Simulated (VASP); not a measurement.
# CsLiAcO3 (R3m) in VASP: a series of runs, part 2 of 2

VASP 6.6.1. The steps go on from the part before.

## 3. Relaxation of shape and atoms at fixed volume, PBE (19.98 Å³/atom)

Input file INCAR:

```
SYSTEM = CsLiAcO3
PREC = Accurate
ENCUT = 600
EDIFF = 1E-7
ISMEAR = 0
SIGMA = 0.05
LREAL = .FALSE.
LASPH = .TRUE.
NELM = 100
ALGO = Normal
ISIF = 4
LWAVE = .FALSE.
LCHARG = .FALSE.
GGA = PE
IBRION = 2
NSW = 60
EDIFFG = -0.04
```

Input file KPOINTS:

```
Automatic mesh
0
G
  4 4 4
  0 0 0
```

Input file POSCAR:

```
CsLiAcO3
1.0
    3.2682879461      1.8869469255      3.2394653799
   -3.2682879461      1.8869469255      3.2394653799
    0.0000000000     -3.7738938510      3.2394653799
Ac Cs Li O
1 1 1 3
Direct
    0.5428901348      0.5428901348      0.5428901348
    0.9405548014      0.9405548014      0.9405548014
    0.2613879264      0.2613879264      0.2613879264
    0.4905483705      0.0245557366      0.4905483705
    0.4905483705      0.4905483705      0.0245557366
    0.0245557366      0.4905483705      0.4905483705
```

Potentials or basis: VASP PAW PBE potentials, release 64 (Ac, Cs_sv, Li_sv, O).

The run is started by

```sh
$ cat potpaw_PBE.64/Ac/POTCAR potpaw_PBE.64/Cs_sv/POTCAR potpaw_PBE.64/Li_sv/POTCAR potpaw_PBE.64/O/POTCAR > POTCAR
$ mpirun -np 1 vasp_std > vasp.out
```

OUTCAR:

```text
SYSTEM = CsLiAcO3
   PREC = Accurate
   ENCUT = 600
   EDIFF = 1E-7
   ISMEAR = 0
   LREAL = .FALSE.
   LASPH = .TRUE.
   NELM = 100
   ISIF = 4
   GGA = PE
   IBRION = 2
   NSW = 60
   EDIFFG = -0.04

 ion  position               nearest neighbor table
   1  0.543  0.543  0.543-   4 2.36   6 2.36   5 2.36   4 2.68   6 2.68   5 2.68   3 2.74
   2  0.941  0.941  0.941-
   3  0.261  0.261  0.261-   4 1.90   6 1.90   5 1.90   1 2.74
   4  0.491  0.025  0.491-   3 1.90   1 2.36   1 2.68
   5  0.491  0.491  0.025-   3 1.90   1 2.36   1 2.68
   6  0.025  0.491  0.491-   3 1.90   1 2.36   1 2.68

  LATTYP: Found a trigonal (rhomboedric) cell.
 ALAT       =     4.9735712266
 COS(alpha) =     0.1363576383

  Lattice vectors:

 A1 = (   3.2682879461,   1.8869469255,   3.2394653799)
 A2 = (  -3.2682879461,   1.8869469255,   3.2394653799)
 A3 = (   0.0000000000,  -3.7738938510,   3.2394653799)

Analysis of symmetry for initial positions (statically):
=====================================================================
 Subroutine PRICEL returns:
 Original cell was already a primitive cell.

 Routine SETGRP: Setting up the symmetry group for a
 trigonal (rhombohedral) supercell.

 Subroutine GETGRP returns: Found  6 space group operations
 (whereof  6 operations were pure point group operations)
 out of a pool of 12 trial point group operations.

The static configuration has the point symmetry C_3v.

Analysis of symmetry for dynamics (positions and initial velocities):
=====================================================================
 Subroutine PRICEL returns:
 Original cell was already a primitive cell.

 Routine SETGRP: Setting up the symmetry group for a
 trigonal (rhombohedral) supercell.

 Subroutine GETGRP returns: Found  6 space group operations
 (whereof  6 operations were pure point group operations)
 out of a pool of 12 trial point group operations.

The dynamic configuration has the point symmetry C_3v.

 Subroutine INISYM returns: Found  6 space group operations
 (whereof  6 operations are pure point group operations),
 and found     1 'primitive' translations

----------------------------------------------------------------------------------------

                                     Primitive cell

  volume of cell :     119.8684

  direct lattice vectors                    reciprocal lattice vectors
     3.268287946  1.886946925  3.239465380     0.152985296  0.088326102  0.102897637
    -3.268287946  1.886946925  3.239465380    -0.152985296  0.088326102  0.102897637
     0.000000000 -3.773893851  3.239465380     0.000000000 -0.176652204  0.102897637

  length of vectors
     4.973571227  4.973571227  4.973571227     0.204435625  0.204435625  0.204435625

  position of ions in fractional coordinates (direct lattice)
     0.542890135  0.542890135  0.542890135
     0.940554801  0.940554801  0.940554801
     0.261387926  0.261387926  0.261387926
     0.490548371  0.024555737  0.490548371
     0.490548371  0.490548371  0.024555737
     0.024555737  0.490548371  0.490548371

  ion indices of the primitive-cell ions
   primitive index   ion index
                 1           1
                 2           2
                 3           3
                 4           4
                 5           5
                 6           6

----------------------------------------------------------------------------------------

 KPOINTS: Automatic mesh

Automatic generation of k-mesh.
 Grid dimensions read from file:
 generate k-points for:    4    4    4

 Generating k-lattice:

  Cartesian coordinates                     Fractional coordinates (reciprocal lattice)
     0.038246324  0.022081526  0.025724409     0.250000000  0.000000000  0.000000000
    -0.038246324  0.022081526  0.025724409     0.000000000  0.250000000  0.000000000
     0.000000000 -0.044163051  0.025724409     0.000000000  0.000000000  0.250000000

  Length of vectors
     0.051108906  0.051108906  0.051108906

  Shift w.r.t. Gamma in fractional coordinates (k-lattice)
     0.000000000  0.000000000  0.000000000

 Subroutine IBZKPT returns following result:
 ===========================================

 Found     13 irreducible k-points:

 Following reciprocal coordinates:
            Coordinates               Weight
  0.000000  0.000000  0.000000      1.000000
  0.250000 -0.000000  0.000000      6.000000
  0.500000 -0.000000  0.000000      3.000000
  0.250000  0.250000  0.000000      6.000000
  0.500000  0.250000  0.000000     12.000000
 -0.250000  0.250000  0.000000      6.000000
  0.500000  0.500000  0.000000      3.000000
  0.250000  0.250000  0.250000      2.000000
  0.500000  0.250000  0.250000      6.000000
 -0.250000  0.250000  0.250000      6.000000
  0.500000  0.500000  0.250000      6.000000
 -0.250000  0.500000  0.250000      6.000000
  0.500000  0.500000  0.500000      1.000000
   k-points           NKPTS =     13   k-points in BZ     NKDIM =     13   number of bands    NBANDS=     24
   number of dos      NEDOS =    301   number of ions     NIONS =      6
   total plane-waves  NPLWV =  64000
   dimension x,y,z NGX =    40 NGY =   40 NGZ =   40
   dimension x,y,z NGXF=    80 NGYF=   80 NGZF=   80
   ions per type =               1   1   1   3
   NGX,Y,Z   is equivalent  to a cutoff of  13.37, 13.37, 13.37 a.u.
   NGXF,Y,Z  is equivalent  to a cutoff of  26.74, 26.74, 26.74 a.u.
 SYSTEM =  CsLiAcO3
   PREC   = accura    normal or accurate (medium, high low for compatibility)
   ISTART =      0    job   : 0-new  1-cont  2-samecut
   ICHARG =      2    charge: 1-file 2-atom 10-const
   ISPIN  =      1    spin polarized calculation?
   LNONCOLLINEAR =      F non collinear calculations
   LSORBIT =      F    spin-orbit coupling
   LASPH  =      T    aspherical Exc in radial PAW
   ENCUT  =  600.0 eV  44.10 Ry    6.64 a.u.   9.93  9.93  9.93*2*pi/ulx,y,z
   NELM   =    100;   NELMIN=  2; NELMDL= -5     # of ELM steps
   EDIFF  = 0.1E-06   stopping-criterion for ELM
   LREAL  =      F    real-space projection
   EDIFFG = -.4E-01   stopping-criterion for IOM
   NSW    =     60    number of steps for IOM
   IBRION =      2    ionic relax: 0-MD 1-quasi-New 2-CG
   NFREE  =      1    steps in history (QN), initial steepest desc. (CG)
   ISIF   =      4    stress and relaxation
   ISYM   =      2    0-nonsym 1-usesym 2-fastsym
   POTIM  = 0.5000    time-step for ionic-motion
   TEBEG  =    0.0;   TEEND  =   0.0 temperature during run
   PSTRESS=    0.0 pullay stress
   NELECT =      41.0000    total number of electrons
   NUPDOWN=      -1.0000    fix difference up-down
   EMIN   =  10.00;   EMAX   =-10.00  energy-range for DOS
   EFERMI =   0.00;   METHOD = LEGACY
   ISMEAR =     0;   SIGMA  =   0.05  broadening in eV -4-tet -1-fermi 0-gaus
   EFERMI_NEDOS =   21; number of points for ismear=-14 and -15
   IALGO  =     38    algorithm
   IMIX   =      4    mixing-type and parameters
     AMIX     =   0.40;   BMIX     =  1.00
     AMIX_MAG =   1.60;   BMIX_MAG =  1.00
  volume/ion in A,a.u.               =      19.98       134.82
  Fermi-wavevector in a.u.,A,eV,Ry     =   1.144901  2.163549 17.834492  1.310798
  Thomas-Fermi vector in A             =   2.281591
   LORBIT       =      0    0 simple, 1 ext, 2 COOP (PROOUT), +10 PAW based schemes
   GGA     = PE    functional components
   LHFCALC =     F    Hartree Fock is set to
   AEXX    =    0.0000 exact exchange contribution
   IVDW    =     0    specifies the selected vdW correction
   LEPSILON=     F    determine dielectric tensor
   LRPA    =     F    only Hartree local field effects (RPA)
 conjugate gradient relaxation of ions
 non-spin polarized calculation
 Gauss-broadening in eV      SIGMA  =   0.05
  energy-cutoff  :      600.00
  volume of cell :      119.87
 maximum number of plane-waves:      4024
   NGX = 19   NGY = 19   NGZ = 19

--------------------------------------- Ionic step        1  -------------------------------------------

 number of electron      40.9999994 magnetization

 Free energy of the ion-electron system (eV)
  ---------------------------------------------------
  ext. energy  EPLUGINS =         0.00000000
  ---------------------------------------------------
  free energy    TOTEN  =       -33.49690218 eV

  energy without entropy =      -33.48978428  energy(sigma->0) =      -33.49334323

------------------------ aborting loop because EDIFF is reached ----------------------------------------

  FORCE on cell =-STRESS in cart. coord.  units (eV):
  Direction    XX          YY          ZZ          XY          YZ          ZX
  --------------------------------------------------------------------------------------
  -------------------------------------------------------------------------------------
  Total       -0.6348989     -0.6348989     -0.8155800      0.0000000     -0.0000000      0.0000000
  in kB       -8.4861468     -8.4861468    -10.9011556      0.0000000     -0.0000000      0.0000000
  external PRESSURE =      -9.2911498 kB  Pullay stress =       0.0000000 kB
[... 105 lines left out ...]
  energy  without entropy=      -33.5003240230  energy(sigma->0) =      -33.50412550

--------------------------------------- Ionic step        4  -------------------------------------------

 number of electron      41.0000016 magnetization

 Free energy of the ion-electron system (eV)
  ---------------------------------------------------
  ext. energy  EPLUGINS =         0.00000000
  ---------------------------------------------------
  free energy    TOTEN  =       -33.50886090 eV

  energy without entropy =      -33.50134470  energy(sigma->0) =      -33.50510280

 E-fermi :   1.7963     XC(G=0):  -9.1092

 val. band max:        1.7773822826   @ k =   0.5000   0.5000   0.5000
 cond. band min:       1.8090030188   @ k =   0.2500   0.2500   0.0000
 fundamental gap:      0.0316207362
 Fermi energy:         1.7963395580

 k-point     1 :       0.0000    0.0000    0.0000
  band No.  band energies     occupation
      1     -41.7150      2.00000
      2     -30.2408      2.00000
      3     -18.5224      2.00000
      4     -13.7762      2.00000
      5     -13.7762      2.00000
      6     -13.6333      2.00000
[... 373 lines left out ...]
  FREE ENERGIE OF THE ION-ELECTRON SYSTEM (eV)
  ---------------------------------------------------
  free  energy   TOTEN  =       -33.5088609032 eV

  energy  without entropy=      -33.5013447029  energy(sigma->0) =      -33.50510280

 reached required accuracy - stopping structural energy minimisation
```

Wall time 75 s (1 thread of Intel Xeon 6975P-C (Granite Rapids), shared host); peak memory 0.28 GiB.

What came out:

```yaml
Free_energy: -33.5089 eV
Energy_gained_by_relaxing: 2.0 meV/atom
Ionic_steps: 4
Pressure_after_relaxing: -1.5 GPa
Largest_force_after_relaxing: 0.030 eV/Å
Band_gap_on_the_k_mesh: zero (an odd number of electrons rules out a gap without spin polarisation)
```

Forces on the atoms (eV/Å):
```
Ac   0.000  0.000  0.030
Cs   0.000  0.000 -0.002
Li   0.000  0.000 -0.027
O   -0.006  0.003  0.000
O    0.000 -0.007  0.000
O    0.006  0.003  0.000
```

The path:
```tsv
step	energy change (eV)	largest force (eV/Å)	pressure (GPa)	volume (Å³)
1	0.0000	0.2268	-0.93	119.87
2	-0.0058	0.1867	-1.11	119.87
3	-0.0110	0.0987	-1.43	119.87
4	-0.0120	0.0298	-1.47	119.87
```

Final structure:
```
Ac Cs Li O
1.0
     3.27445    1.89050    3.22729
    -3.27445    1.89050    3.22729
     0.00000   -3.78100    3.22729
Ac Cs Li O
1 1 1 3
Direct
  0.54044 0.54044 0.54044
  0.94136 0.94136 0.94136
  0.25694 0.25694 0.25694
  0.49214 0.02747 0.49214
  0.49214 0.49214 0.02747
  0.02747 0.49214 0.49214
```

Caveat: the cutoff is under 1.25 times the usual one of these potentials, so pressure, stress and relaxed cells hold a basis-set (Pulay) error; spin-orbit coupling is left out, which moves the levels of the heavy elements; an odd number of electrons without spin polarisation forces a metal; a magnetic or distorted state may lie lower.

## 4. Relaxation of shape and atoms at fixed volume, PBE (21.03 Å³/atom)

This run uses another cell than the first one, of 21.03 Å³/atom.

Input file INCAR:

```
  PREC = Accurate
  ENCUT = 750
  EDIFF = 1E-7
  ISMEAR = 0
  SIGMA = 0.05
  LREAL = False
  LASPH = True
  NELM = 200
  ALGO = Normal
  ISIF = 4
  LWAVE = False
  LCHARG = False
  GGA = PE
  IBRION = 2
  NSW = 60
  EDIFFG = -0.01
  GGA_COMPAT = False
  NELMIN = 4
  LMAXMIX = 6
```

Input file KPOINTS:

```
Automatic mesh
0
Gamma
  4 4 4
```

Input file POSCAR:

```
CsLiAcO3
1.0
    3.3168178169      1.9149656594      3.3109081040
   -3.3168178169      1.9149656594      3.3109081040
    0.0000000000     -3.8299313189      3.3109081040
Ac Cs Li O
1 1 1 3
Direct
    0.5443661248      0.5443661248      0.5443661248
    0.9399012554      0.9399012554      0.9399012554
    0.2644533741      0.2644533741      0.2644533741
    0.4899808437      0.0218028984      0.4899808437
    0.4899808437      0.4899808437      0.0218028984
    0.0218028984      0.4899808437      0.4899808437
```

The run is started by

```sh
$ cat potpaw_PBE.64/Ac/POTCAR potpaw_PBE.64/Cs_sv/POTCAR potpaw_PBE.64/Li_sv/POTCAR potpaw_PBE.64/O/POTCAR > POTCAR
$ mpirun -np 1 vasp_std > vasp.out
```

It took 8 min on 1 thread of Intel Xeon 8259CL, shared host; peak memory 0.4 GiB.

The run converged. Its results:

```yaml
Free_energy: -33.4259 eV
Energy_gained_by_relaxing: 0.9 meV/atom
Ionic_steps: 5
Pressure_after_relaxing: -3.4 GPa
Largest_force_after_relaxing: 0.005 eV/Å
Band_gap_on_the_k_mesh: zero (an odd number of electrons rules out a gap without spin polarisation)
```

Forces on the atoms (eV/Å):
```
Ac   0.000  0.000  0.002
Cs   0.000  0.000 -0.002
Li   0.000  0.000  0.004
O   -0.005  0.003 -0.001
O    0.000 -0.005 -0.001
O    0.005  0.003 -0.001
```

Stress tensor (GPa, compression positive):
```
-3.36  0.00  0.00
 0.00 -3.36  0.00
 0.00  0.00 -3.44
```

The path:
| step | energy change (eV) | largest force (eV/Å) | pressure (GPa) | volume (Å³) |
| --- | --- | --- | --- | --- |
| 1 | 0.0000 | 0.1199 | -2.98 | 126.18 |
| 2 | -0.0022 | 0.1073 | -3.09 | 126.18 |
| 3 | -0.0047 | 0.0706 | -3.35 | 126.18 |
| 4 | -0.0052 | 0.0233 | -3.37 | 126.18 |
| 5 | -0.0053 | 0.0054 | -3.38 | 126.18 |

Final structure:
```
Ac Cs Li O
1.0
     3.32348    1.91881    3.29764
    -3.32348    1.91881    3.29764
     0.00000   -3.83763    3.29764
Ac Cs Li O
1 1 1 3
Direct
  0.54275 0.54275 0.54275
  0.94047 0.94047 0.94047
  0.26120 0.26120 0.26120
  0.49074 0.02459 0.49074
  0.49074 0.49074 0.02459
  0.02459 0.49074 0.49074
```

Levels at points of the mesh, in eV from the Fermi level:
```
           k point  band 18  band 19  band 20  band 21  band 22  band 23
(0.00, 0.00, 0.00)    -0.40    -0.21    -0.04    -0.04     3.38     4.88
(0.50, 0.00, 0.00)    -0.72    -0.50    -0.14     0.15     4.62     5.61
(0.50, 0.50, 0.00)    -0.80    -0.30    -0.16     0.08     5.16     5.67
(0.50, 0.50, 0.50)    -1.24    -0.24    -0.24     0.06     5.30     6.21
```

Caveat: spin-orbit coupling is left out, which moves the levels of the heavy elements; an odd number of electrons without spin polarisation forces a metal; a magnetic or distorted state may lie lower.

## 5. Relaxation of shape and atoms at fixed volume, PBE

This run uses another cell than the first one, of 21.61 Å³/atom.

Input file INCAR:

```
PREC     = Accurate       # precision mode
ENCUT    = 750            # plane-wave cutoff, eV
EDIFF    = 1E-7           # SCF threshold, eV
ISMEAR   = 0              # smearing method
SIGMA    = 0.05           # smearing width, eV
LREAL    = False          # projectors in reciprocal space
LASPH    = True           # aspherical terms in the spheres
NELM     = 200            # most SCF steps
ALGO     = Normal         # electronic algorithm
ISIF     = 4              # what is computed and relaxed
LWAVE    = False          # write WAVECAR
LCHARG   = False          # write CHGCAR
GGA      = PE             # functional
IBRION   = 2              # ionic algorithm
NSW      = 60             # ionic steps
EDIFFG   = -0.04          # ionic threshold
GGA_COMPAT= False        
NELMIN   = 4            
LMAXMIX  = 6              # l up to which the mixer works
```

KPOINTS is that of step 4.

Input file POSCAR:

```
CsLiAcO3
1.0
    3.3717683600      1.9466913703      3.2917593524
   -3.3717683600      1.9466913703      3.2917593524
    0.0000000000     -3.8933827406      3.2917593524
Ac Cs Li O
1 1 1 3
Direct
    0.5375326700      0.5375326700      0.5375326700
    0.9408580000      0.9408580000      0.9408580000
    0.2527486700      0.2527486700      0.2527486700
    0.4940700000      0.0312060000      0.4940700000
    0.4940700000      0.4940700000      0.0312060000
    0.0312060000      0.4940700000      0.4940700000
```

The run is started by

```sh
$ cat potpaw_PBE.64/Ac/POTCAR potpaw_PBE.64/Cs_sv/POTCAR potpaw_PBE.64/Li_sv/POTCAR potpaw_PBE.64/O/POTCAR > POTCAR
$ mpirun -np 1 vasp_std > vasp.out
```

It took 14 min on 1 thread of Intel Xeon 8259CL, shared host; peak memory 0.42 GiB.

Results (log left out):

- Free energy: -33.3471 eV
- Energy gained by relaxing: 8.9 meV/atom
- Ionic steps: 8
- Pressure after relaxing: -4.1 GPa
- Largest force after relaxing: 0.018 eV/Å
- Band gap on the k mesh: zero (an odd number of electrons rules out a gap without spin polarisation)

Forces in eV/Å, atoms in the order of the input:
```
Ac   0.000  0.000 -0.007
Cs   0.000  0.000  0.018
Li   0.000  0.000  0.000
O   -0.002  0.001 -0.004
O    0.000 -0.003 -0.004
O    0.002  0.001 -0.004
```

The path:
```csv
step,energy change (eV),largest force (eV/Å),pressure (GPa),volume (Å³)
1,0.0000,0.4318,-5.00,129.64
2,-0.0184,0.3395,-4.89,129.64
3,-0.0472,0.1006,-4.38,129.64
4,-0.0480,0.1143,-4.26,129.64
5,-0.0521,0.0659,-4.19,129.64
6,-0.0533,0.0566,-4.11,129.64
7,-0.0533,0.0546,-4.13,129.64
8,-0.0537,0.0176,-4.12,129.64
```

Final structure:
```
CELL_PARAMETERS angstrom
3.34904 1.93357 3.33659
-3.34904 1.93357 3.33659
0.00000 -3.86714 3.33659
ATOMIC_POSITIONS crystal
Ac 0.54431 0.54431 0.54431
Cs 0.93877 0.93877 0.93877
Li 0.26394 0.26394 0.26394
O 0.49027 0.02293 0.49027
O 0.49027 0.49027 0.02293
O 0.02293 0.49027 0.49027
```

Levels at points of the mesh, in eV from the Fermi level:
```csv
k point,band 18,band 19,band 20,band 21,band 22,band 23,band 24
"(0.00, 0.00, 0.00)",-0.42,-0.16,-0.04,-0.04,3.34,4.93,4.93
"(0.50, 0.00, 0.00)",-0.68,-0.45,-0.16,0.16,4.62,5.54,5.76
"(0.50, 0.50, 0.00)",-0.76,-0.28,-0.13,0.07,5.15,5.64,6.11
"(0.50, 0.50, 0.50)",-1.17,-0.21,-0.21,0.09,5.26,6.20,6.20
```

Caveat: spin-orbit coupling is left out, which moves the levels of the heavy elements; an odd number of electrons without spin polarisation forces a metal; a magnetic or distorted state may lie lower.

## 6. The runs side by side

| task | cell | cutoff (eV) | gap on the mesh (eV) | pressure (GPa) | largest force (eV/Å) |
| --- | --- | --- | --- | --- | --- |
| single point | a = 4.970 Å, angles 82.5°, 6 atoms, atomic positions A | 520 | none | - | 0.03 |
| relaxation of shape and atoms at fixed volume | relaxed from a = 4.974 Å, angles 82.2°, 6 atoms, atomic positions B | 600 | none | -1.5 | 0.03 |
| relaxation of shape and atoms at fixed volume | relaxed from a = 5.063 Å, angles 81.9°, 6 atoms, atomic positions C | 750 | none | -3.4 | 0.01 |
| relaxation of shape and atoms at fixed volume | relaxed from a = 5.098 Å, angles 82.8°, 6 atoms, atomic positions D | 750 | none | -4.1 | 0.02 |

Alike in all rows: level PBE; potentials or basis VASP PAW PBE potentials, release 64 (Ac, Cs_sv, Li_sv, O); no spin polarisation; k mesh 4 × 4 × 4; smearing gaussian 0.05 eV.

Caveats: spin-orbit coupling is left out, which moves the levels of the heavy elements; an odd number of electrons without spin polarisation forces a metal; a magnetic or distorted state may lie lower; the cutoff is under 1.25 times the usual one of these potentials, so pressure, stress and relaxed cells hold a basis-set (Pulay) error (at least some runs).

Absolute energies hang on the potentials; compare differences alone.

The gap in the log of VASP goes by the Fermi energy; the results here count the filled bands.